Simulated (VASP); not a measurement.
# SbMo (rocksalt type) (Fm-3m) in VASP: single point with LDA+U

Aim: the single point of SbMo (rocksalt type) with LDA+U.

All numbers are computed with VASP 6.6.1; they aren't measurements. Logs are shortened: lines on timing, memory, paths and dates and some standing lists are left out, and cuts for length are marked.

**1. The cell of the first run**

The structure is cubic, space group Fm-3m (No. 225). The conventional cell has a = 4.810 Å, b = 4.810 Å, c = 4.810 Å, α = 90.00°, β = 90.00°, γ = 90.00°. Mo (site symmetry m-3m) has 6 Sb at 2.41 Å within 3.2 Å. Within 3.2 Å of Sb (site symmetry m-3m) lie 6 Mo at 2.41 Å.

**2. Single point, LDA+U**

INCAR

```
SYSTEM = SbMo
PREC = Accurate ; ENCUT = 500
EDIFF = 1E-6 ; ISMEAR = -1
SIGMA = 0.1 ; LREAL = .False.
LASPH = .True. ; NELM = 200
ALGO = Normal ; ISIF = 2
LWAVE = .False. ; LCHARG = .False.
LMAXMIX = 4 ; LDAU = .True.
LDAUTYPE = 2 ; LDAUL = 2 -1
LDAUU = 4 0 ; LDAUJ = 0 0
LDAUPRINT = 1 ; NBANDS = 16
GGA_COMPAT = .False.
```

KPOINTS

```
Automatic mesh
0
Gamma
  13 13 13
  0 0 0
```

POSCAR

```
SbMo
1.0
    0.0000000000      2.4052293964      2.4052293964
    2.4052293964      0.0000000000      2.4052293964
    2.4052293964      2.4052293964      0.0000000000
Mo Sb
1 1
Direct
    0.0000000000      0.0000000000      0.0000000000
    0.5000000000      0.5000000000      0.5000000000
```

Potentials or basis: VASP PAW LDA potentials, release 64 (Mo_sv, Sb).

The run is started by

```sh
$ cat potpaw_LDA.64/Mo_sv/POTCAR potpaw_LDA.64/Sb/POTCAR > POTCAR
$ mpirun -np 1 vasp_std > vasp.out
```

OUTCAR:

```text
SYSTEM = SbMo
   PREC = Accurate
   ENCUT = 500
   EDIFF = 1E-6
   ISMEAR = -1
   LREAL = .False.
   LASPH = .True.
   NELM = 200
   ISIF = 2

 ion  position               nearest neighbor table
   1  0.000  0.000  0.000-   2 2.41   2 2.41   2 2.41   2 2.41   2 2.41   2 2.41
   2  0.500  0.500  0.500-   1 2.41   1 2.41   1 2.41   1 2.41   1 2.41   1 2.41

  LATTYP: Found a face centered cubic cell.
 ALAT       =     4.8104587928

  Lattice vectors:

 A1 = (   0.0000000000,   2.4052293964,   2.4052293964)
 A2 = (   2.4052293964,   0.0000000000,   2.4052293964)
 A3 = (   2.4052293964,   2.4052293964,   0.0000000000)

Analysis of symmetry for initial positions (statically):
=====================================================================
 Subroutine PRICEL returns:
 Original cell was already a primitive cell.

 Routine SETGRP: Setting up the symmetry group for a
 face centered cubic supercell.

 Subroutine GETGRP returns: Found 48 space group operations
 (whereof 48 operations were pure point group operations)
 out of a pool of 48 trial point group operations.

The static configuration has the point symmetry O_h .

Analysis of symmetry for dynamics (positions and initial velocities):
=====================================================================
 Subroutine PRICEL returns:
 Original cell was already a primitive cell.

 Routine SETGRP: Setting up the symmetry group for a
 face centered cubic supercell.

 Subroutine GETGRP returns: Found 48 space group operations
 (whereof 48 operations were pure point group operations)
 out of a pool of 48 trial point group operations.

The dynamic configuration has the point symmetry O_h .

 Subroutine INISYM returns: Found 48 space group operations
 (whereof 48 operations are pure point group operations),
 and found     1 'primitive' translations

----------------------------------------------------------------------------------------

                                     Primitive cell

  volume of cell :      27.8291

  direct lattice vectors                    reciprocal lattice vectors
     0.000000000  2.405229396  2.405229396    -0.207880380  0.207880380  0.207880380
     2.405229396  0.000000000  2.405229396     0.207880380 -0.207880380  0.207880380
     2.405229396  2.405229396  0.000000000     0.207880380  0.207880380 -0.207880380

  length of vectors
     3.401508033  3.401508033  3.401508033     0.360059379  0.360059379  0.360059379

  position of ions in fractional coordinates (direct lattice)
     0.000000000  0.000000000  0.000000000
     0.500000000  0.500000000  0.500000000

  ion indices of the primitive-cell ions
   primitive index   ion index
                 1           1
                 2           2

----------------------------------------------------------------------------------------

 KPOINTS: Automatic mesh

Automatic generation of k-mesh.
 Grid dimensions read from file:
 generate k-points for:   13   13   13

 Generating k-lattice:

  Cartesian coordinates                     Fractional coordinates (reciprocal lattice)
    -0.015990798  0.015990798  0.015990798     0.076923077  0.000000000  0.000000000
     0.015990798 -0.015990798  0.015990798     0.000000000  0.076923077  0.000000000
     0.015990798  0.015990798 -0.015990798     0.000000000  0.000000000  0.076923077

  Length of vectors
     0.027696875  0.027696875  0.027696875

  Shift w.r.t. Gamma in fractional coordinates (k-lattice)
     0.000000000  0.000000000  0.000000000

 Subroutine IBZKPT returns following result:
 ===========================================

 Found     84 irreducible k-points:

 Following reciprocal coordinates:
            Coordinates               Weight
  0.000000  0.000000  0.000000      1.000000
  0.076923  0.000000  0.000000      8.000000
  0.153846  0.000000  0.000000      8.000000
  0.230769  0.000000  0.000000      8.000000
  0.307692  0.000000  0.000000      8.000000
  0.384615  0.000000  0.000000      8.000000
[... 16 lines left out ...]
  0.384615  0.153846  0.000000     24.000000
  0.461538  0.153846  0.000000     24.000000
 [... further k-points ...]
   k-points           NKPTS =     84   k-points in BZ     NKDIM =     84   number of bands    NBANDS=     16
   number of dos      NEDOS =    301   number of ions     NIONS =      2
   total plane-waves  NPLWV =  21952
   dimension x,y,z NGX =    28 NGY =   28 NGZ =   28
   dimension x,y,z NGXF=    56 NGYF=   56 NGZF=   56
   ions per type =               1   1
   NGX,Y,Z   is equivalent  to a cutoff of  13.68, 13.68, 13.68 a.u.
   NGXF,Y,Z  is equivalent  to a cutoff of  27.37, 27.37, 27.37 a.u.
 SYSTEM =  SbMo
   PREC   = accura    normal or accurate (medium, high low for compatibility)
   ISTART =      0    job   : 0-new  1-cont  2-samecut
   ICHARG =      2    charge: 1-file 2-atom 10-const
   ISPIN  =      1    spin polarized calculation?
   LNONCOLLINEAR =      F non collinear calculations
   LSORBIT =      F    spin-orbit coupling
   LASPH  =      T    aspherical Exc in radial PAW
   ENCUT  =  500.0 eV  36.75 Ry    6.06 a.u.   6.20  6.20  6.20*2*pi/ulx,y,z
   NELM   =    200;   NELMIN=  2; NELMDL= -5     # of ELM steps
   EDIFF  = 0.1E-05   stopping-criterion for ELM
   LREAL  =      F    real-space projection
   EDIFFG = 0.1E-04   stopping-criterion for IOM
   NSW    =      0    number of steps for IOM
   IBRION =     -1    ionic relax: 0-MD 1-quasi-New 2-CG
   NFREE  =      0    steps in history (QN), initial steepest desc. (CG)
   ISIF   =      2    stress and relaxation
   ISYM   =      2    0-nonsym 1-usesym 2-fastsym
   POTIM  = 0.5000    time-step for ionic-motion
   TEBEG  =    0.0;   TEEND  =   0.0 temperature during run
   PSTRESS=    0.0 pullay stress
   NELECT =      19.0000    total number of electrons
   NUPDOWN=      -1.0000    fix difference up-down
   EMIN   =  10.00;   EMAX   =-10.00  energy-range for DOS
   EFERMI =   0.00;   METHOD = LEGACY
   ISMEAR =    -1;   SIGMA  =   0.10  broadening in eV -4-tet -1-fermi 0-gaus
   EFERMI_NEDOS =   21; number of points for ismear=-14 and -15
   IALGO  =     38    algorithm
   IMIX   =      4    mixing-type and parameters
     AMIX     =   0.40;   BMIX     =  1.00
     AMIX_MAG =   1.60;   BMIX_MAG =  1.00
  volume/ion in A,a.u.               =      13.91        93.90
  Fermi-wavevector in a.u.,A,eV,Ry     =   1.441538  2.724112 28.273352  2.078033
  Thomas-Fermi vector in A             =   2.560159
   LORBIT       =      0    0 simple, 1 ext, 2 COOP (PROOUT), +10 PAW based schemes
 LDA+U is selected, type is set to LDAUTYPE =  2
   angular momentum for each species LDAUL =     2   -1
   U (eV)           for each species LDAUU =   4.0  0.0
   J (eV)           for each species LDAUJ =   0.0  0.0
   GGA     = CA    functional components
   LHFCALC =     F    Hartree Fock is set to
   AEXX    =    0.0000 exact exchange contribution
   IVDW    =     0    specifies the selected vdW correction
   LEPSILON=     F    determine dielectric tensor
   LRPA    =     F    only Hartree local field effects (RPA)
 non-spin polarized calculation
  energy-cutoff  :      500.00
  volume of cell :       27.83
 maximum number of plane-waves:       725
 NGX is ok and might be reduce to    28

atom =   1  type =  1  l = 2

 onsite density matrix

spin component  1

  0.4827 -0.0000 -0.0000  0.0000  0.0000
 -0.0000  0.4827 -0.0000 -0.0000 -0.0000
 -0.0000 -0.0000  0.5344 -0.0000 -0.0000
  0.0000 -0.0000 -0.0000  0.4827  0.0000
  0.0000 -0.0000 -0.0000  0.0000  0.5344

spin component  2

  0.4827 -0.0000 -0.0000  0.0000  0.0000
 -0.0000  0.4827 -0.0000 -0.0000 -0.0000
 -0.0000 -0.0000  0.5344 -0.0000 -0.0000
  0.0000 -0.0000 -0.0000  0.4827  0.0000
  0.0000 -0.0000 -0.0000  0.0000  0.5344

 occupancies and eigenvectors

  o =  0.4827  v =  1.0000  0.0000  0.0000  0.0000  0.0000  0.0000  0.0000  0.0000  0.0000  0.0000      0.0000  0.0000  0.0000  0.0000  0.0000  0.0000  0.0000  0.0000  0.0000  0.0000
  o =  0.4827  v =  0.0000  0.0000  0.0000  0.0000  0.0000  1.0000  0.0000  0.0000  0.0000  0.0000      0.0000  0.0000  0.0000  0.0000  0.0000  0.0000  0.0000  0.0000  0.0000  0.0000
  o =  0.4827  v =  0.0000  0.0224  0.0000  0.9997  0.0000  0.0000  0.0000  0.0000  0.0000  0.0000      0.0000  0.0000  0.0000  0.0000  0.0000  0.0000  0.0000  0.0000  0.0000  0.0000
  o =  0.4827  v =  0.0000  0.0000  0.0000  0.0000  0.0000  0.0000  0.0224  0.0000  0.9997  0.0000      0.0000  0.0000  0.0000  0.0000  0.0000  0.0000  0.0000  0.0000  0.0000  0.0000
  o =  0.4827  v =  0.0000  0.9997 -0.0000 -0.0224  0.0000  0.0000  0.0000  0.0000  0.0000  0.0000      0.0000  0.0000  0.0000  0.0000  0.0000  0.0000  0.0000  0.0000  0.0000  0.0000
  o =  0.4827  v =  0.0000  0.0000  0.0000  0.0000  0.0000  0.0000  0.9997 -0.0000 -0.0224  0.0000      0.0000  0.0000  0.0000  0.0000  0.0000  0.0000  0.0000  0.0000  0.0000  0.0000
  o =  0.5344  v =  0.0000  0.0000  0.0000  0.0000  0.0000  0.0000 -0.0000 -0.9981  0.0000 -0.0616      0.0000  0.0000  0.0000  0.0000  0.0000  0.0000  0.0000  0.0000  0.0000  0.0000
  o =  0.5344  v =  0.0000 -0.0000 -0.9981  0.0000 -0.0616  0.0000  0.0000  0.0000  0.0000  0.0000      0.0000  0.0000  0.0000  0.0000  0.0000  0.0000  0.0000  0.0000  0.0000  0.0000
  o =  0.5344  v =  0.0000  0.0000  0.0000  0.0000  0.0000  0.0000 -0.0000 -0.0616 -0.0000  0.9981      0.0000  0.0000  0.0000  0.0000  0.0000  0.0000  0.0000  0.0000  0.0000  0.0000
  o =  0.5344  v =  0.0000 -0.0000 -0.0616 -0.0000  0.9981  0.0000  0.0000  0.0000  0.0000  0.0000      0.0000  0.0000  0.0000  0.0000  0.0000  0.0000  0.0000  0.0000  0.0000  0.0000

 number of electron      18.9999999 magnetization

 Free energy of the ion-electron system (eV)
  ---------------------------------------------------
  ext. energy  EPLUGINS =         0.00000000
  ---------------------------------------------------
  free energy    TOTEN  =        -7.33649945 eV

  energy without entropy =       -7.27336920  energy(sigma->0) =       -7.30493432

 E-fermi :  16.9284     XC(G=0): -13.7103

 val. band max:       16.9150822416   @ k =  -0.3077   0.4615   0.1538
 cond. band min:      16.9590008461   @ k =  -0.4615   0.2308   0.0000
 fundamental gap:      0.0439186045
 Fermi energy:        16.9283645682

 k-point     1 :       0.0000    0.0000    0.0000
  band No.  band energies     occupation
      1     -43.3175      2.00000
      2     -17.8097      2.00000
      3     -17.8097      2.00000
      4     -17.8097      2.00000
      5       2.1570      2.00000
      6      14.4405      2.00000
[... 8 lines left out ...]
     15      29.4539      0.00000
     16      31.6433      0.00000
[... 419 lines left out ...]
 k-point    24 :       0.4615    0.1538    0.0000
  band No.  band energies     occupation
      1     -43.2773      2.00000
      2     -18.1298      2.00000
      3     -17.8195      2.00000
      4     -17.8102      2.00000
      5       5.8138      2.00000
      6       9.3469      2.00000
[... 8 lines left out ...]
     15      28.0685      0.00000
     16      28.2868      0.00000

 [... further k-points ...]
[... 5 lines left out ...]
  --------------------------------------------------------------------------------------
  -------------------------------------------------------------------------------------
  Total       19.9679577     19.9679577     19.9679577      0.0000000      0.0000000     -0.0000000
  in kB     1149.5946263   1149.5946263   1149.5946263      0.0000000      0.0000000     -0.0000000
  external PRESSURE =    1149.5946263 kB  Pullay stress =       0.0000000 kB

 VOLUME and BASIS-vectors are now :
 -----------------------------------------------------------------------------
  energy-cutoff  :      500.00
  volume of cell :       27.83
      direct lattice vectors                 reciprocal lattice vectors
     0.000000000  2.405229396  2.405229396    -0.207880380  0.207880380  0.207880380
     2.405229396  0.000000000  2.405229396     0.207880380 -0.207880380  0.207880380
     2.405229396  2.405229396  0.000000000     0.207880380  0.207880380 -0.207880380

 POSITION                                       TOTAL-FORCE (eV/Angst)
 -----------------------------------------------------------------------------------
      0.00000      0.00000      0.00000        -0.000000     -0.000000      0.000000
      2.40523      2.40523      2.40523         0.000000      0.000000     -0.000000
 -----------------------------------------------------------------------------------
    total drift:                               -0.000000      0.000000      0.000000

  FREE ENERGIE OF THE ION-ELECTRON SYSTEM (eV)
  ---------------------------------------------------
  free  energy   TOTEN  =        -7.3364994477 eV

  energy  without entropy=       -7.2733691959  energy(sigma->0) =       -7.30493432
```

It took 50 s on 1 thread of Intel Xeon (Emerald Rapids), shared host; peak memory 0.16 GiB.

Results:

| Property | Result |
| --- | --- |
| Free energy | -7.3365 eV |
| Pressure | 115.0 GPa |
| Band gap on the k mesh | zero (an odd number of electrons rules out a gap without spin polarisation) |

Levels at points of the mesh, in eV from the Fermi level:
| k point | band 6 | band 7 | band 8 | band 9 | band 10 | band 11 | band 12 | band 13 | band 14 | band 15 |
| --- | --- | --- | --- | --- | --- | --- | --- | --- | --- | --- |
| (0.00, 0.00, 0.00) | -2.49 | -2.49 | -2.49 | -1.35 | -1.35 | 2.61 | 2.61 | 2.61 | 5.78 | 12.53 |

Eigenvalues of the final occupation matrices:
| site | spin | trace | eigenvalues |
| --- | --- | --- | --- |
| site 1 d | 1 | 2.52 | 0.48 0.48 0.48 0.53 0.53 |
| site 1 d | 2 | 2.52 | 0.48 0.48 0.48 0.53 0.53 |

Caveat: the cell stands under pressure; spin-orbit coupling is left out, which moves the levels of the heavy elements; an odd number of electrons without spin polarisation forces a metal; a magnetic or distorted state may lie lower; U without spin polarisation on a metal has little footing; the U is typed as a test and isn't derived for this compound.

The gap in the log of VASP goes by the Fermi energy; the results here count the filled bands.